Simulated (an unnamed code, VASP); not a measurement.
# Two plane-wave programs on TiAl3

Contents of INCAR:

```
SYSTEM = TiAl3
  PREC = Accurate
  ENCUT = 550
  EDIFF = 1E-6
  ISMEAR = 0
  SIGMA = 0.15
  LREAL = .False.
  LASPH = .True.
  NELM = 300
  ALGO = All
  ISIF = 2
  LWAVE = .False.
  LCHARG = .False.
  GGA = PS
  NBANDS = 31
  GGA_COMPAT = .False.
  ISEARCH = 1
  KPAR = 4
```

Contents of KPOINTS:

```
regular mesh
0
Gamma
  10 8 8
  0 0 0
```

POSCAR

```
TiAl3
1.0
   -3.9479576782      0.0000000000      0.0000000000
    0.0000000000      3.9479576782      3.9479576782
    0.0000000000      3.9479576782     -3.9479576782
Ti Al
2 6
Direct
    0.0000000000     -0.0135766400     -0.0135766400
    0.0000000000      0.5135766400      0.5135766400
    0.5000000000      0.7268234598      0.7731765402
    0.5000000000      0.2731765402      0.2268234598
    0.5000000000      0.7268234598      0.2268234598
    0.5000000000      0.2731765402      0.7731765402
    1.0000000000      0.4908019765      0.0091980235
    1.0000000000      0.0091980235      0.4908019765
```

Input for the unnamed code:

```yaml
crystal:
  lattice:
    - [-3.9479576782, 0.0, 0.0]
    - [0.0, 3.9479576782, 3.9479576782]
    - [0.0, 3.9479576782, -3.9479576782]
  atoms:
    - { symbol: Ti, position: [0.0, -0.01357664, -0.01357664] }
    - { symbol: Ti, position: [0.0, 0.51357664, 0.51357664] }
    - { symbol: Al, position: [0.5, 0.7268234598, 0.7731765402] }
    - { symbol: Al, position: [0.5, 0.2731765402, 0.2268234598] }
    - { symbol: Al, position: [0.5, 0.7268234598, 0.2268234598] }
    - { symbol: Al, position: [0.5, 0.2731765402, 0.7731765402] }
    - { symbol: Al, position: [1.0, 0.4908019765, 0.0091980235] }
    - { symbol: Al, position: [1.0, 0.0091980235, 0.4908019765] }
basis:
  ecutwfc: 520.0
kpoints:
  mp_grid: { grid: [10, 8, 8] }
hamiltonian:
  xc: pbesol
  pseudopotentials: { kind: paw, paw: { folder: soft_1 } }
scf:
  occupations: { method: gaussian, width: 0.15 }
output:
  forces: true
  stress: true
  eigenvalues: true
```

Change from the starting cell: mode 4 frozen in at -0.107 Å and mode 18 at -0.183 Å (largest displacements).

Alike in both runs: task single point; functional PBEsol; k mesh 10 × 8 × 8; occupations gaussian, width 0.15 eV; no spin polarisation.

|  | VASP | unnamed code |
| --- | --- | --- |
| version | VASP 6.6.1 | unnamed code |
| potentials or method | VASP PAW PBE potentials, release 64 (Ti_sv, Al) | scalar-relativistic, plane waves, PAW |
| plane-wave cutoff (eV) | 550 | 520 |
| valence electrons in the cell | 42 | 42 |

|  | VASP | unnamed code | unnamed code less VASP |
| --- | --- | --- | --- |
| gap on the k mesh at the Fermi level (eV) | none | none | - |
| pressure (GPa) | 2.8 | 2.6 | -0.16 |
| traceless stress, the component that is largest in VASP (GPa) | -1.33 | -1.32 | +0.008 |
| rms of the force components (eV/Å) | 0.757 | 0.752 | -0.0050 |

VASP's potentials were made for PBE, not for PBEsol, and the unnamed code warns of the same on its side. Atom by atom the forces differ by 0.005 eV/Å (rms over components). A gap of «none» marks a metal or a gap that the smearing closes. With one functional, cell and mesh, what is left measures potentials, basis and numerics.

How long it took:

- unnamed code: 16 s of wall time on 4 threads of an Arm Neoverse V1, started by `dft run input.yaml --threads 4 --pin off --max-ram 8192MiB --backend cpu --events-out ev --progress --plain --runs-dir out`.

Each run was timed once on a shared host, so it is rough. A run may also have computed things that aren't shown. The unnamed code was a development build. These times show the scale of the cost.
